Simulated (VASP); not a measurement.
# Be2CdTe3 (I-4m2) in VASP: single point with PBE

Aim: the single point of Be2CdTe3 with PBE.

Program: VASP 6.6.1. These are calculated values, not measurements. Logs are shortened: lines on timing, memory, paths and dates and some standing lists are left out, and cuts for length are marked.

**1. The cell of the first run**

Symmetry: I-4m2, No. 119, tetragonal system. The conventional cell has a = 4.172 Å, b = 4.172 Å, c = 18.430 Å, α = 90.00°, β = 90.00°, γ = 90.00°. Be (site symmetry 2mm) has 4 Te at 2.48 to 2.50 Å within 3.3 Å. Be (site symmetry 2mm) has 4 Te at 2.48 to 2.50 Å within 3.3 Å. Within 3.7 Å of Cd (site symmetry -4m2) lie 4 Te at 2.82 Å. Within 3.3 Å of Te (site symmetry 2mm) lie 2 Be at 2.48 Å and 2 Cd at 2.82 Å. Te (site symmetry 2mm) has 2 Be at 2.48 Å and 2 Cd at 2.82 Å within 3.3 Å. Te (site symmetry -4m2) has 4 Be at 2.50 Å within 3.3 Å.

**2. Single point, PBE**

The input, INCAR:

```
  PREC = Accurate
  ENCUT = 600
  EDIFF = 1E-6
  ISMEAR = 0
  SIGMA = 0.1
  LREAL = F
  LASPH = T
  NELM = 120
  ALGO = Normal
  ISIF = 2
  LWAVE = F
  LCHARG = F
  GGA = PE
  NBANDS = 46
  GGA_COMPAT = F
```

The input, KPOINTS:

```
Automatic mesh
0
Gamma
  4 2 4
```

The input, POSCAR:

```
Be2CdTe3
1.0
    4.1724662483      0.0000000000      0.0000000000
    0.0000000000     -8.3449324966      0.0000000000
   -2.0862331242      2.0862331242     -9.2151624614
Be Cd Te
4 2 6
Direct
    0.3247871636      0.6623935818      0.6495743272
    0.3247871636      0.1623935818      0.6495743272
    0.6752128364      0.8376064182      0.3504256728
    0.6752128364      0.3376064182      0.3504256728
    0.0000000000      0.5000000000      0.0000000000
    0.0000000000      0.0000000000      0.0000000000
    0.1025592144      0.8012796072      0.2051184288
    0.1025592144      0.3012796072      0.2051184288
    0.3974407856      0.9487203928      0.7948815712
    0.3974407856      0.4487203928      0.7948815712
    0.7500000000      0.6250000000      0.5000000000
    0.7500000000      0.1250000000      0.5000000000
```

Potentials or basis: VASP PAW PBE potentials, release 64 (Be, Cd, Te).

Run with:

```console
$ cat potpaw_PBE.64/Be/POTCAR potpaw_PBE.64/Cd/POTCAR potpaw_PBE.64/Te/POTCAR > POTCAR
$ mpirun -np 1 vasp_std > vasp.out
```

OUTCAR:

```text
PREC = Accurate
   ENCUT = 600
   EDIFF = 1E-6
   ISMEAR = 0
   LREAL = F
   LASPH = T
   NELM = 120
   ISIF = 2
   GGA = PE

 ion  position               nearest neighbor table
   1  0.325  0.662  0.650-   9 2.48  10 2.48  11 2.50  11 2.50
   2  0.325  0.162  0.650-  10 2.48   9 2.48  12 2.50  12 2.50
   3  0.675  0.838  0.350-   7 2.48   7 2.48  12 2.50  11 2.50
   4  0.675  0.338  0.350-   8 2.48   8 2.48  11 2.50  12 2.50
   5  0.000  0.500  0.000-   7 2.82  10 2.82  10 2.82   8 2.82
   6  0.000  0.000  0.000-   8 2.82   9 2.82   9 2.82   7 2.82
   7  0.103  0.801  0.205-   3 2.48   3 2.48   5 2.82   6 2.82
   8  0.103  0.301  0.205-   4 2.48   4 2.48   6 2.82   5 2.82
   9  0.397  0.949  0.795-   1 2.48   2 2.48   6 2.82   6 2.82
  10  0.397  0.449  0.795-   2 2.48   1 2.48   5 2.82   5 2.82
  11  0.750  0.625  0.500-   1 2.50   4 2.50   3 2.50   1 2.50
  12  0.750  0.125  0.500-   2 2.50   3 2.50   4 2.50   2 2.50

  LATTYP: Found a base centered monoclinic cell.
 ALAT       =    18.8967285887
 B/A-ratio  =     0.2208036290
 C/A-ratio  =     0.4416072580
 COS(beta)  =    -0.2208036290

  Lattice vectors:

 A1 = (  -2.0862331242,   2.0862331242,  -9.2151624614)
 A2 = (   2.0862331241,   2.0862331242,  -9.2151624614)
 A3 = (   0.0000000000,  -8.3449324966,   0.0000000000)

Analysis of symmetry for initial positions (statically):
=====================================================================
 Subroutine PRICEL returns following result:

  LATTYP: Found a body centered tetragonal cell.
 ALAT       =     4.1724662483
 C/A-ratio  =     4.4171297803

  Lattice vectors:

 A1 = (   2.0862331242,   2.0862331241,   9.2151624614)
 A2 = (  -2.0862331241,  -2.0862331242,   9.2151624614)
 A3 = (   2.0862331241,  -2.0862331241,  -9.2151624614)

   2 primitive cells build up your supercell.

 Routine SETGRP: Setting up the symmetry group for a
 base centered monoclinic supercell.

 Subroutine GETGRP returns: Found  2 space group operations
 (whereof  2 operations were pure point group operations)
 out of a pool of  4 trial point group operations.

The static configuration has the point symmetry C_1h.

Analysis of symmetry for dynamics (positions and initial velocities):
=====================================================================
 Subroutine PRICEL returns following result:

  LATTYP: Found a body centered tetragonal cell.
 ALAT       =     4.1724662483
 C/A-ratio  =     4.4171297803

  Lattice vectors:

 A1 = (   2.0862331242,   2.0862331241,   9.2151624614)
 A2 = (  -2.0862331241,  -2.0862331242,   9.2151624614)
 A3 = (   2.0862331241,  -2.0862331241,  -9.2151624614)

   2 primitive cells build up your supercell.

 Routine SETGRP: Setting up the symmetry group for a
 base centered monoclinic supercell.

 Subroutine GETGRP returns: Found  2 space group operations
 (whereof  2 operations were pure point group operations)
 out of a pool of  4 trial point group operations.

The dynamic configuration has the point symmetry C_1h.

 Subroutine INISYM returns: Found  2 space group operations
 (whereof  2 operations are pure point group operations),
 and found     2 'primitive' translations

----------------------------------------------------------------------------------------

                                     Primitive cell

  volume of cell :     160.4311

  direct lattice vectors                    reciprocal lattice vectors
     2.086233124  2.086233124  9.215162461     0.239666408  0.000000000  0.054258403
    -2.086233124 -2.086233124  9.215162461     0.000000000 -0.239666408  0.054258403
     2.086233124 -2.086233124 -9.215162461     0.239666408 -0.239666408 -0.000000000

  length of vectors
     9.675947317  9.675947317  9.675947317     0.245731483  0.245731483  0.338939485

  position of ions in fractional coordinates (direct lattice)
     0.675212836  0.675212836  0.000000000
[... 47 lines left out ...]
|                                                                             |
|        The reciprocal lattice is base-centered monoclinic,                  |
|        whereas your k-lattice is body-centered tetragonal.                  |
|                                                                             |
|     Results are often still useful ...                                      |
|                                                                             |
 -----------------------------------------------------------------------------

 Subroutine IBZKPT returns following result:
 ===========================================

 Found     14 irreducible k-points:

 Following reciprocal coordinates:
            Coordinates               Weight
  0.000000  0.000000  0.000000      1.000000
  0.250000  0.000000  0.000000      4.000000
  0.500000  0.000000  0.000000      2.000000
  0.000000  0.500000  0.000000      1.000000
  0.250000  0.500000  0.000000      4.000000
  0.500000  0.500000  0.000000      2.000000
  0.000000  0.000000  0.250000      2.000000
  0.250000  0.000000  0.250000      4.000000
  0.500000  0.000000  0.250000      2.000000
  0.000000  0.500000  0.250000      2.000000
  0.250000  0.500000  0.250000      4.000000
  0.500000  0.500000  0.250000      2.000000
  0.000000  0.000000  0.500000      1.000000
  0.000000  0.500000  0.500000      1.000000
   k-points           NKPTS =     14   k-points in BZ     NKDIM =     14   number of bands    NBANDS=     46
   number of dos      NEDOS =    301   number of ions     NIONS =     12
   total plane-waves  NPLWV = 201600
   dimension x,y,z NGX =    36 NGY =   70 NGZ =   80
   dimension x,y,z NGXF=    72 NGYF=  140 NGZF=  160
   ions per type =               4   2   6
   NGX,Y,Z   is equivalent  to a cutoff of  14.34, 13.95, 13.75 a.u.
   NGXF,Y,Z  is equivalent  to a cutoff of  28.69, 27.89, 27.49 a.u.
 SYSTEM =  unknown system
   PREC   = accura    normal or accurate (medium, high low for compatibility)
   ISTART =      0    job   : 0-new  1-cont  2-samecut
   ICHARG =      2    charge: 1-file 2-atom 10-const
   ISPIN  =      1    spin polarized calculation?
   LNONCOLLINEAR =      F non collinear calculations
   LSORBIT =      F    spin-orbit coupling
   LASPH  =      T    aspherical Exc in radial PAW
   ENCUT  =  600.0 eV  44.10 Ry    6.64 a.u.   8.33 16.67 19.33*2*pi/ulx,y,z
   NELM   =    120;   NELMIN=  2; NELMDL= -5     # of ELM steps
   EDIFF  = 0.1E-05   stopping-criterion for ELM
   LREAL  =      F    real-space projection
   EDIFFG = 0.1E-04   stopping-criterion for IOM
   NSW    =      0    number of steps for IOM
   IBRION =     -1    ionic relax: 0-MD 1-quasi-New 2-CG
   NFREE  =      0    steps in history (QN), initial steepest desc. (CG)
   ISIF   =      2    stress and relaxation
   ISYM   =      2    0-nonsym 1-usesym 2-fastsym
   POTIM  = 0.5000    time-step for ionic-motion
   TEBEG  =    0.0;   TEEND  =   0.0 temperature during run
   PSTRESS=    0.0 pullay stress
   NELECT =      68.0000    total number of electrons
   NUPDOWN=      -1.0000    fix difference up-down
   EMIN   =  10.00;   EMAX   =-10.00  energy-range for DOS
   EFERMI =   0.00;   METHOD = LEGACY
   ISMEAR =     0;   SIGMA  =   0.10  broadening in eV -4-tet -1-fermi 0-gaus
   EFERMI_NEDOS =   21; number of points for ismear=-14 and -15
   IALGO  =     38    algorithm
   IMIX   =      4    mixing-type and parameters
     AMIX     =   0.40;   BMIX     =  1.00
     AMIX_MAG =   1.60;   BMIX_MAG =  1.00
  volume/ion in A,a.u.               =      26.74       180.44
  Fermi-wavevector in a.u.,A,eV,Ry     =   0.976049  1.844465 12.961882  0.952671
  Thomas-Fermi vector in A             =   2.106637
   LORBIT       =      0    0 simple, 1 ext, 2 COOP (PROOUT), +10 PAW based schemes
   GGA     = PE    functional components
   LHFCALC =     F    Hartree Fock is set to
   AEXX    =    0.0000 exact exchange contribution
   IVDW    =     0    specifies the selected vdW correction
   LEPSILON=     F    determine dielectric tensor
   LRPA    =     F    only Hartree local field effects (RPA)
 non-spin polarized calculation
 Gauss-broadening in eV      SIGMA  =   0.10
  energy-cutoff  :      600.00
  volume of cell :      320.86
 maximum number of plane-waves:     10767
 NGX is ok and might be reduce to    36

 number of electron      67.9999999 magnetization

 Free energy of the ion-electron system (eV)
  ---------------------------------------------------
  ext. energy  EPLUGINS =         0.00000000
  ---------------------------------------------------
  free energy    TOTEN  =       -39.33531773 eV

  energy without entropy =      -39.33531773  energy(sigma->0) =      -39.33531773

 E-fermi :   4.3777     XC(G=0):  -8.8083

 val. band max:        3.9459424224   @ k =   0.0000   0.0000   0.0000
 cond. band min:       5.7485499546   @ k =   0.0000   0.0000   0.0000
 fundamental gap:      1.8026075321
 Fermi energy:         4.3777097893

 k-point     1 :       0.0000    0.0000    0.0000
  band No.  band energies     occupation
      1      -7.9962      2.00000
      2      -7.2487      2.00000
      3      -7.1037      2.00000
      4      -7.0005      2.00000
      5      -6.9848      2.00000
      6      -6.7892      2.00000
[... 675 lines left out ...]
     45       8.5925      0.00000
     46       8.5925      0.00000

------------------------ aborting loop because EDIFF is reached ----------------------------------------

  FORCE on cell =-STRESS in cart. coord.  units (eV):
  Direction    XX          YY          ZZ          XY          YZ          ZX
  --------------------------------------------------------------------------------------
  -------------------------------------------------------------------------------------
  Total        0.7158407      0.7165245     -0.2090499      0.0000000      0.0001237     -0.0000000
  in kB        3.5744423      3.5778569     -1.0438589      0.0000000      0.0006179     -0.0000000
  external PRESSURE =       2.0361467 kB  Pullay stress =       0.0000000 kB

 VOLUME and BASIS-vectors are now :
 -----------------------------------------------------------------------------
  energy-cutoff  :      600.00
  volume of cell :      320.86
      direct lattice vectors                 reciprocal lattice vectors
     4.172466248  0.000000000  0.000000000     0.239666408  0.000000000 -0.054258403
     0.000000000 -8.344932497  0.000000000     0.000000000 -0.119833204 -0.027129202
    -2.086233124  2.086233124 -9.215162461     0.000000000  0.000000000 -0.108516806

 POSITION                                       TOTAL-FORCE (eV/Angst)
 -----------------------------------------------------------------------------------
     -0.00000     -4.17247     -5.98593        -0.000000     -0.000000     -0.001850
     -0.00000      0.00000     -5.98593        -0.000000     -0.000000     -0.001850
      2.08623     -6.25870     -3.22923         0.000000     -0.000001      0.001849
      2.08623     -2.08623     -3.22923         0.000000     -0.000001      0.001849
      0.00000     -4.17247      0.00000         0.000000      0.000003      0.000004
      0.00000      0.00000      0.00000         0.000000      0.000003      0.000004
     -0.00000     -6.25870     -1.89020        -0.000000     -0.000003     -0.034037
     -0.00000     -2.08623     -1.89020        -0.000000     -0.000003     -0.034037
     -0.00000     -6.25870     -7.32496         0.000000      0.000006      0.034039
     -0.00000     -2.08623     -7.32496         0.000000      0.000006      0.034039
      2.08623     -4.17247     -4.60758        -0.000000     -0.000005     -0.000004
      2.08623      0.00000     -4.60758        -0.000000     -0.000005     -0.000004
 -----------------------------------------------------------------------------------
    total drift:                                0.000001      0.000001     -0.000032

  FREE ENERGIE OF THE ION-ELECTRON SYSTEM (eV)
  ---------------------------------------------------
  free  energy   TOTEN  =       -39.3353177322 eV

  energy  without entropy=      -39.3353177322  energy(sigma->0) =      -39.33531773
```

It took 9.9 min on 1 thread of Oxide Virtual Turin-like, shared host; peak memory 0.57 GiB.

Results:

```
Free energy            : -39.3353 eV
Pressure               : 0.2 GPa
Largest force          : 0.034 eV/Å
Band gap on the k mesh : 1.80 eV
```

Forces in eV/Å, atoms in the order of the input:
```
Be   0.000  0.000 -0.002
Be   0.000  0.000 -0.002
Be   0.000  0.000  0.002
Be   0.000  0.000  0.002
Cd   0.000  0.000  0.000
Cd   0.000  0.000  0.000
Te   0.000  0.000 -0.034
Te   0.000  0.000 -0.034
Te   0.000  0.000  0.034
Te   0.000  0.000  0.034
Te   0.000  0.000  0.000
Te   0.000  0.000  0.000
```

Stress tensor (GPa, compression positive):
```
 0.36  0.00  0.00
 0.00  0.36  0.00
 0.00  0.00 -0.10
```

Levels at points of the mesh, in eV from the valence-band top:
```
           k point  band 31  band 32  band 33  band 34  band 35  band 36  band 37  band 38
(0.00, 0.00, 0.00)    -0.46    -0.38     0.00     0.00     1.80     2.02     2.04     2.36
(0.50, 0.00, 0.00)    -1.56    -1.55    -1.18    -0.38     2.02     2.03     2.04     3.01
(0.00, 0.50, 0.00)    -0.99    -0.99    -0.19    -0.19     2.54     2.54     2.72     2.72
(0.50, 0.50, 0.00)    -1.89    -1.89    -1.50    -1.50     2.22     2.22     2.93     2.93
(0.00, 0.00, 0.50)    -1.18    -0.40    -0.40    -0.38     1.94     2.02     2.41     2.92
(0.00, 0.50, 0.50)    -0.69    -0.69    -0.31    -0.31     2.18     2.18     2.57     2.57
```

Caveat: spin-orbit coupling is left out, which moves the levels of the heavy elements.
